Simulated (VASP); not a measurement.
## KCl: single point with HSE06

The system is KCl.

```
K Cl
1.0
     0.00000    3.10838    3.10838
     3.10838    0.00000    3.10838
     3.10838    3.10838    0.00000
K Cl
1 1
Direct
  0.00000 0.00000 0.00000
  0.50000 0.50000 0.50000
```

```json
{
  "Program": "VASP 6.6.1",
  "Task": "single point",
  "Functional": "HSE06",
  "Potentials or basis": "VASP PAW PBE potentials, release 64 (K_sv, Cl)",
  "Cutoff": "400 eV",
  "k mesh": "3 × 3 × 3",
  "Occupations": "fermi-dirac, width 0.0806 eV",
  "Spin": "no spin polarisation"
}
```

| Property | Result |
| --- | --- |
| Pressure | 1.3 GPa |
| Band gap on the k mesh | 6.64 eV |

Levels at points of the mesh, in eV from the valence-band top:
```
           k point  band 4  band 5  band 6  band 7  band 8  band 9  band 10  band 11  band 12  band 13
(0.00, 0.00, 0.00)  -11.28  -11.28    0.00    0.00    0.00    6.64     9.94     9.94     9.94    10.96
```

Wall time 2.2 min on 1 thread of Intel(R) Xeon(R) Processor (Emerald Rapids), on a shared host, peak memory 0.27 GiB.

Caveat: the k points lie up to 0.58 Å⁻¹ apart; the PAW data sets were made with another functional, which shifts forces and pressure a little.
